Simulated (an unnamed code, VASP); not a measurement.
**Na4H in VASP and in the unnamed code**

```
Na H
1.0
     7.26651    0.00000    0.00000
    -2.42217    6.85093    0.00000
     0.00000    0.00000   20.96654
Na H
8 2
Cartesian
  1.2111 1.7127 4.0000
  0.0000 5.1382 4.0000
  4.8443 1.7127 4.0000
  3.6333 5.1382 4.0000
  0.0000 0.0000 6.9665
  -1.2111 3.4255 6.9665
  3.6333 0.0000 6.9665
  2.4222 3.4255 6.9665
  -0.3438 2.2836 8.0565
  1.1512 2.2836 8.0565
```

Alike in both runs: task single point; functional PBE; k mesh 4 × 4 × 1; occupations gaussian, width 0.1 eV; no spin polarisation.

|  | VASP | unnamed code |
| --- | --- | --- |
| version | VASP 6.6.1 | unnamed code |
| potentials or method | VASP PAW PBE potentials, release 64 (Na_pv, H) | scalar-relativistic, plane waves, PAW |
| plane-wave cutoff (eV) | 400 | 420 |
| valence electrons in the cell | 58 | 74 |

|  | VASP | unnamed code | unnamed code less VASP |
| --- | --- | --- | --- |
| gap on the k mesh at the Fermi level (eV) | none | none | - |
| rms of the force components (eV/Å) | 0.381 | 0.376 | -0.0052 |
| work function, face that differs most (eV) | 2.91 | 2.91 | -0.001 |

Atom by atom the forces differ by 0.006 eV/Å (rms over components). A gap of «none» marks a metal or a gap that the smearing closes. VASP's potentials hold 58 valence electrons a cell and the unnamed code's 74, so a difference there can come from the potentials and not from the codes.

Time and hardware:

- unnamed code: 25 s of wall time on 1 thread of an AMD EPYC 7R43 (Zen 3), started by `dft run input.yaml --threads 1 --pin off --max-ram 3072MiB --backend cpu --events-out ev --progress --plain --runs-dir out`.

Each time is that of a single run on a host shared with other jobs, which can slow it. A time includes anything else that the run computed. The unnamed code was a development build. These times show the scale of the cost.
